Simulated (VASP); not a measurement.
# Ta2Au (P4_2/mnm) in VASP: single point with PBE

Aim: the single point of Ta2Au with PBE.

Program: VASP 6.6.1. These are calculated values, not measurements. Logs are shortened: lines on timing, memory, paths and dates and some standing lists are left out, and cuts for length are marked.

### Step 1. The cell of the first run

Symmetry: P4_2/mnm, No. 136, tetragonal system. The conventional cell has a = 10.068 Å, b = 10.068 Å, c = 5.201 Å, α = 90.00°, β = 90.00°, γ = 90.00°. Within 3.7 Å of Ta (site symmetry m2m) lie 9 Ta at 2.77 to 3.29 Å and 6 Au at 3.00 to 3.10 Å. Ta (site symmetry m) has 10 Ta at 2.69 to 3.22 Å and 4 Au at 2.77 to 2.82 Å within 3.5 Å. Within 3.4 Å of Ta (site symmetry m) lie 9 Ta at 2.60 to 3.29 Å and 5 Au at 2.91 to 2.93 Å. Within 3.6 Å of Au (site symmetry mmm) lie 4 Au at 2.77 Å and 8 Ta at 2.91 to 3.00 Å. Au (site symmetry m) has 2 Au at 2.77 to 2.90 Å and 10 Ta at 2.77 to 3.10 Å within 3.6 Å.

### Step 2. Single point, PBE

The input, INCAR:

```
SYSTEM = Ta2Au
PREC = Accurate
ENCUT = 500
EDIFF = 1E-6
ISMEAR = 0
SIGMA = 0.1
LREAL = .FALSE.
LASPH = .TRUE.
NELM = 120
ALGO = Normal
ISIF = 2
LWAVE = .FALSE.
LCHARG = .FALSE.
GGA = PE
NBANDS = 186
GGA_COMPAT = .FALSE.
```

The input, KPOINTS:

```
Automatic mesh
0
G
  2 2 4
  0 0 0
```

The input, POSCAR:

```
Ta2Au
1.0
   10.0677507600      0.0000000000      0.0000000000
    0.0000000000     10.0677507600      0.0000000000
    0.0000000000      0.0000000000      5.2005272800
Ta Au
20 10
Direct
    0.1044815600      0.8955184400      0.5000000000
    0.8955184400      0.1044815600      0.5000000000
    0.3955184400      0.3955184400      0.0000000000
    0.6044815600      0.6044815600      0.0000000000
    0.3713179200      0.9645539400      0.5000000000
    0.6286820800      0.0354460600      0.5000000000
    0.1286820800      0.4645539400      0.0000000000
    0.8713179200      0.5354460600      0.0000000000
    0.9645539400      0.3713179200      0.5000000000
    0.0354460600      0.6286820800      0.5000000000
    0.4645539400      0.1286820800      0.0000000000
    0.5354460600      0.8713179200      0.0000000000
    0.3169536400      0.6830463600      0.2497929000
    0.6830463600      0.3169536400      0.2497929000
    0.1830463600      0.1830463600      0.7497929000
    0.8169536400      0.8169536400      0.7497929000
    0.6830463600      0.3169536400      0.7502071000
    0.3169536400      0.6830463600      0.7502071000
    0.8169536400      0.8169536400      0.2502071000
    0.1830463600      0.1830463600      0.2502071000
    0.5000000000      0.5000000000      0.5000000000
    0.0000000000      0.0000000000      0.0000000000
    0.4363868700      0.2328287700      0.5000000000
    0.5636131300      0.7671712300      0.5000000000
    0.0636131300      0.7328287700      0.0000000000
    0.9363868700      0.2671712300      0.0000000000
    0.2328287700      0.4363868700      0.5000000000
    0.7671712300      0.5636131300      0.5000000000
    0.7328287700      0.0636131300      0.0000000000
    0.2671712300      0.9363868700      0.0000000000
```

Potentials or basis: VASP PAW PBE potentials, release 64 (Ta_pv, Au).

Launch:

```
cat potpaw_PBE.64/Ta_pv/POTCAR potpaw_PBE.64/Au/POTCAR > POTCAR
mpirun -np 1 vasp_std > vasp.out
```

OUTCAR:

```text
SYSTEM = Ta2Au
   PREC = Accurate
   ENCUT = 500
   EDIFF = 1E-6
   ISMEAR = 0
   LREAL = .FALSE.
   LASPH = .TRUE.
   NELM = 120
   ISIF = 2
   GGA = PE

 ion  position               nearest neighbor table
   1  0.104  0.896  0.500-   5 2.77  10 2.77   2 2.98  22 3.00  22 3.00  30 3.10  30 3.10  25 3.10
                            25 3.10  15 3.27  20 3.27  19 3.27  16 3.27  13 3.29  18 3.29
   2  0.896  0.104  0.500-   9 2.77   6 2.77   1 2.98  22 3.00  22 3.00  26 3.10  26 3.10  29 3.10
                            29 3.10  15 3.27  20 3.27  19 3.27  16 3.27  14 3.29  17 3.29
   3  0.396  0.396  0.000-   7 2.77  11 2.77   4 2.98  21 3.00  21 3.00  27 3.10  23 3.10  23 3.10
                            27 3.10  17 3.27  18 3.27  13 3.27  14 3.27  15 3.29  20 3.29
   4  0.604  0.604  0.000-   8 2.77  12 2.77   3 2.98  21 3.00  21 3.00  28 3.10  24 3.10  24 3.10
                            28 3.10  17 3.27  18 3.27  13 3.27  14 3.27  16 3.29  19 3.29
   5  0.371  0.965  0.500-   6 2.69  24 2.77   1 2.77  23 2.78  30 2.82  30 2.82  13 3.17  18 3.17
                            15 3.18  20 3.18  11 3.22  11 3.22  12 3.22  12 3.22
   6  0.629  0.035  0.500-   5 2.69  23 2.77   2 2.77  24 2.78  29 2.82  29 2.82  14 3.17  17 3.17
                            16 3.18  19 3.18  11 3.22  11 3.22  12 3.22  12 3.22
   7  0.129  0.465  0.000-   8 2.69  26 2.77   3 2.77  25 2.78  27 2.82  27 2.82  15 3.17  20 3.17
                            18 3.18  13 3.18   9 3.22   9 3.22  10 3.22  10 3.22
   8  0.871  0.535  0.000-   7 2.69  25 2.77   4 2.77  26 2.78  28 2.82  28 2.82  16 3.17  19 3.17
                            17 3.18  14 3.18   9 3.22   9 3.22  10 3.22  10 3.22
   9  0.965  0.371  0.500-  10 2.69  28 2.77   2 2.77  27 2.78  26 2.82  26 2.82  14 3.17  17 3.17
[... 29 lines left out ...]
  24  0.564  0.767  0.500-  21 2.77   5 2.77   6 2.78  12 2.82  12 2.82  28 2.90  19 2.91  16 2.91
                            13 2.93  18 2.93   4 3.10   4 3.10
  25  0.064  0.733  0.000-  22 2.77   8 2.77   7 2.78  10 2.82  10 2.82  30 2.90  18 2.91  13 2.91
                            19 2.93  16 2.93   1 3.10   1 3.10
  26  0.936  0.267  0.000-  22 2.77   7 2.77   8 2.78   9 2.82   9 2.82  29 2.90  17 2.91  14 2.91
                            20 2.93  15 2.93   2 3.10   2 3.10
  27  0.233  0.436  0.500-  21 2.77  10 2.77   9 2.78   7 2.82   7 2.82  23 2.90  20 2.91  15 2.91
                            13 2.93  18 2.93   3 3.10   3 3.10
  28  0.767  0.564  0.500-  21 2.77   9 2.77  10 2.78   8 2.82   8 2.82  24 2.90  19 2.91  16 2.91
                            14 2.93  17 2.93   4 3.10   4 3.10
  29  0.733  0.064  0.000-  22 2.77  12 2.77  11 2.78   6 2.82   6 2.82  26 2.90  17 2.91  14 2.91
                            19 2.93  16 2.93   2 3.10   2 3.10
  30  0.267  0.936  0.000-  22 2.77  11 2.77  12 2.78   5 2.82   5 2.82  25 2.90  18 2.91  13 2.91
                            20 2.93  15 2.93   1 3.10   1 3.10

  LATTYP: Found a simple tetragonal cell.
 ALAT       =    10.0677507600
 C/A-ratio  =     0.5165530419

  Lattice vectors:

 A1 = (  10.0677507600,   0.0000000000,   0.0000000000)
 A2 = (   0.0000000000,  10.0677507600,   0.0000000000)
 A3 = (   0.0000000000,   0.0000000000,   5.2005272800)

Analysis of symmetry for initial positions (statically):
=====================================================================
 Subroutine PRICEL returns:
 Original cell was already a primitive cell.

 Routine SETGRP: Setting up the symmetry group for a
 simple tetragonal supercell.

 Subroutine GETGRP returns: Found 16 space group operations
 (whereof  8 operations were pure point group operations)
 out of a pool of 16 trial point group operations.

The static configuration has the point symmetry D_2h.
 The point group associated with its full space group is D_4h.

Analysis of symmetry for dynamics (positions and initial velocities):
=====================================================================
 Subroutine PRICEL returns:
 Original cell was already a primitive cell.

 Routine SETGRP: Setting up the symmetry group for a
 simple tetragonal supercell.

 Subroutine GETGRP returns: Found 16 space group operations
 (whereof  8 operations were pure point group operations)
 out of a pool of 16 trial point group operations.

The dynamic configuration has the point symmetry D_2h.
 The point group associated with its full space group is D_4h.

 Subroutine INISYM returns: Found 16 space group operations
 (whereof  8 operations are pure point group operations),
 and found     1 'primitive' translations

----------------------------------------------------------------------------------------

                                     Primitive cell

  volume of cell :     527.1234

  direct lattice vectors                    reciprocal lattice vectors
    10.067750760  0.000000000  0.000000000     0.099327052  0.000000000  0.000000000
     0.000000000 10.067750760  0.000000000     0.000000000  0.099327052  0.000000000
[... 88 lines left out ...]
  Shift w.r.t. Gamma in fractional coordinates (k-lattice)
     0.000000000  0.000000000  0.000000000

 Subroutine IBZKPT returns following result:
 ===========================================

 Found      9 irreducible k-points:

 Following reciprocal coordinates:
            Coordinates               Weight
  0.000000  0.000000  0.000000      1.000000
  0.500000  0.000000  0.000000      2.000000
  0.500000  0.500000  0.000000      1.000000
  0.000000  0.000000  0.250000      2.000000
  0.500000  0.000000  0.250000      4.000000
  0.500000  0.500000  0.250000      2.000000
  0.000000  0.000000  0.500000      1.000000
  0.500000  0.000000  0.500000      2.000000
  0.500000  0.500000  0.500000      1.000000
   k-points           NKPTS =      9   k-points in BZ     NKDIM =      9   number of bands    NBANDS=    186
   number of dos      NEDOS =    301   number of ions     NIONS =     30
   total plane-waves  NPLWV = 256000
   dimension x,y,z NGX =    80 NGY =   80 NGZ =   40
   dimension x,y,z NGXF=   160 NGYF=  160 NGZF=   80
   ions per type =              20  10
   NGX,Y,Z   is equivalent  to a cutoff of  13.21, 13.21, 12.79 a.u.
   NGXF,Y,Z  is equivalent  to a cutoff of  26.42, 26.42, 25.57 a.u.
 SYSTEM =  Ta2Au
   PREC   = accura    normal or accurate (medium, high low for compatibility)
   ISTART =      0    job   : 0-new  1-cont  2-samecut
   ICHARG =      2    charge: 1-file 2-atom 10-const
   ISPIN  =      1    spin polarized calculation?
   LNONCOLLINEAR =      F non collinear calculations
   LSORBIT =      F    spin-orbit coupling
   LASPH  =      T    aspherical Exc in radial PAW
   ENCUT  =  500.0 eV  36.75 Ry    6.06 a.u.  18.36 18.36  9.48*2*pi/ulx,y,z
   NELM   =    120;   NELMIN=  2; NELMDL= -5     # of ELM steps
   EDIFF  = 0.1E-05   stopping-criterion for ELM
   LREAL  =      F    real-space projection
   EDIFFG = 0.1E-04   stopping-criterion for IOM
   NSW    =      0    number of steps for IOM
   IBRION =     -1    ionic relax: 0-MD 1-quasi-New 2-CG
   NFREE  =      0    steps in history (QN), initial steepest desc. (CG)
   ISIF   =      2    stress and relaxation
   ISYM   =      2    0-nonsym 1-usesym 2-fastsym
   POTIM  = 0.5000    time-step for ionic-motion
   TEBEG  =    0.0;   TEEND  =   0.0 temperature during run
   PSTRESS=    0.0 pullay stress
   NELECT =     330.0000    total number of electrons
   NUPDOWN=      -1.0000    fix difference up-down
   EMIN   =  10.00;   EMAX   =-10.00  energy-range for DOS
   EFERMI =   0.00;   METHOD = LEGACY
   ISMEAR =     0;   SIGMA  =   0.10  broadening in eV -4-tet -1-fermi 0-gaus
   EFERMI_NEDOS =   21; number of points for ismear=-14 and -15
   IALGO  =     38    algorithm
   IMIX   =      4    mixing-type and parameters
     AMIX     =   0.40;   BMIX     =  1.00
     AMIX_MAG =   1.60;   BMIX_MAG =  1.00
  volume/ion in A,a.u.               =      17.57       118.57
  Fermi-wavevector in a.u.,A,eV,Ry     =   1.400475  2.646514 26.685520  1.961330
  Thomas-Fermi vector in A             =   2.523432
   LORBIT       =      0    0 simple, 1 ext, 2 COOP (PROOUT), +10 PAW based schemes
   GGA     = PE    functional components
   LHFCALC =     F    Hartree Fock is set to
   AEXX    =    0.0000 exact exchange contribution
   IVDW    =     0    specifies the selected vdW correction
   LEPSILON=     F    determine dielectric tensor
   LRPA    =     F    only Hartree local field effects (RPA)
 non-spin polarized calculation
 Gauss-broadening in eV      SIGMA  =   0.10
  energy-cutoff  :      500.00
  volume of cell :      527.12
 maximum number of plane-waves:     13444
 NGX is ok and might be reduce to    80

 number of electron     330.0000038 magnetization

 Free energy of the ion-electron system (eV)
  ---------------------------------------------------
  ext. energy  EPLUGINS =         0.00000000
  ---------------------------------------------------
  free energy    TOTEN  =      -270.51605708 eV

  energy without entropy =     -270.41051685  energy(sigma->0) =     -270.46328697

 E-fermi :   7.5041     XC(G=0): -12.7121

 val. band max:        7.4899794453   @ k =   0.0000   0.0000   0.2500
 cond. band min:       7.5249517300   @ k =   0.5000   0.5000   0.0000
 fundamental gap:      0.0349722848
 Fermi energy:         7.5040789258

 k-point     1 :       0.0000    0.0000    0.0000
  band No.  band energies     occupation
      1     -27.7613      2.00000
      2     -27.7592      2.00000
      3     -27.7592      2.00000
      4     -27.7524      2.00000
      5     -27.4303      2.00000
      6     -27.4006      2.00000
[... 1609 lines left out ...]
    176       8.4428      0.00000
    177       8.5103      0.00000
 [bands above 177 left out]

------------------------ aborting loop because EDIFF is reached ----------------------------------------

  FORCE on cell =-STRESS in cart. coord.  units (eV):
  Direction    XX          YY          ZZ          XY          YZ          ZX
  --------------------------------------------------------------------------------------
  -------------------------------------------------------------------------------------
  Total        8.8375155      8.8375155     10.5866331     -0.0000000      0.0000000      0.0000000
  in kB       26.8613899     26.8613899     32.1777857     -0.0000000      0.0000000      0.0000000
  external PRESSURE =      28.6335218 kB  Pullay stress =       0.0000000 kB

 VOLUME and BASIS-vectors are now :
 -----------------------------------------------------------------------------
  energy-cutoff  :      500.00
  volume of cell :      527.12
      direct lattice vectors                 reciprocal lattice vectors
    10.067750760  0.000000000  0.000000000     0.099327052  0.000000000  0.000000000
     0.000000000 10.067750760  0.000000000     0.000000000  0.099327052  0.000000000
     0.000000000  0.000000000  5.200527280     0.000000000  0.000000000  0.192288194

 POSITION                                       TOTAL-FORCE (eV/Angst)
 -----------------------------------------------------------------------------------
      1.05189      9.01586      2.60026        -0.072241      0.072241     -0.000000
      9.01586      1.05189      2.60026         0.072241     -0.072241     -0.000000
      3.98198      3.98198      0.00000         0.072241      0.072241     -0.000000
      6.08577      6.08577      0.00000        -0.072241     -0.072241     -0.000000
      3.73834      9.71089      2.60026         0.019347      0.041219     -0.000000
      6.32941      0.35686      2.60026        -0.019347     -0.041219     -0.000000
[... 22 lines left out ...]
      7.37794      0.64044      0.00000         0.062333      0.072266     -0.000000
      2.68981      9.42731      0.00000        -0.062333     -0.072266     -0.000000
 -----------------------------------------------------------------------------------
    total drift:                               -0.000000     -0.000000     -0.000000

  FREE ENERGIE OF THE ION-ELECTRON SYSTEM (eV)
  ---------------------------------------------------
  free  energy   TOTEN  =      -270.5160570785 eV

  energy  without entropy=     -270.4105168543  energy(sigma->0) =     -270.46328697
```

Wall time 41 min (1 thread of Oxide Virtual Turin-like, shared host); peak memory 0.88 GiB.

Results:

```yaml
Free_energy: -270.5161 eV
Pressure: 2.9 GPa
Largest_force: 0.102 eV/Å
Band_gap_on_the_k_mesh: zero (bands 165 and 166 overlap by 0.44 eV)
```

Forces in eV/Å, atoms in the order of the input:
```
Ta  -0.072  0.072  0.000
Ta   0.072 -0.072  0.000
Ta   0.072  0.072  0.000
Ta  -0.072 -0.072  0.000
Ta   0.019  0.041  0.000
Ta  -0.019 -0.041  0.000
Ta  -0.019  0.041  0.000
Ta   0.019 -0.041  0.000
Ta   0.041  0.019  0.000
Ta  -0.041 -0.019  0.000
Ta   0.041 -0.019  0.000
Ta  -0.041  0.019  0.000
Ta  -0.002  0.002  0.051
Ta   0.002 -0.002  0.051
Ta   0.002  0.002  0.051
Ta  -0.002 -0.002  0.051
Ta   0.002 -0.002 -0.051
Ta  -0.002  0.002 -0.051
Ta  -0.002 -0.002 -0.051
Ta   0.002  0.002 -0.051
Au   0.000  0.000  0.000
Au   0.000  0.000  0.000
Au  -0.072  0.062  0.000
Au   0.072 -0.062  0.000
Au   0.072  0.062  0.000
Au  -0.072 -0.062  0.000
Au   0.062 -0.072  0.000
Au  -0.062  0.072  0.000
Au   0.062  0.072  0.000
Au  -0.062 -0.072  0.000
```

Stress tensor (GPa, compression positive):
```
2.69 0.00 0.00
0.00 2.69 0.00
0.00 0.00 3.22
```

Levels at points of the mesh, in eV from the Fermi level:
```tsv
k point	band 161	band 162	band 163	band 164	band 165	band 166	band 167	band 168
(0.00, 0.00, 0.00)	-0.61	-0.58	-0.58	-0.21	-0.20	-0.13	0.03	0.03
(0.50, 0.00, 0.00)	-0.50	-0.50	-0.47	-0.47	-0.20	-0.20	0.05	0.05
(0.50, 0.50, 0.00)	-0.52	-0.52	-0.46	-0.46	0.02	0.02	0.12	0.12
(0.00, 0.00, 0.50)	-0.35	-0.35	0.07	0.07	0.08	0.08	0.27	0.27
(0.50, 0.00, 0.50)	-0.11	-0.11	-0.10	-0.10	0.24	0.24	0.26	0.26
(0.50, 0.50, 0.50)	-0.14	-0.14	0.22	0.22	0.23	0.23	0.34	0.34
```

Caveat: spin-orbit coupling is left out, which moves the levels of the heavy elements.

The gap in the log of VASP goes by the Fermi energy; the results here count the filled bands.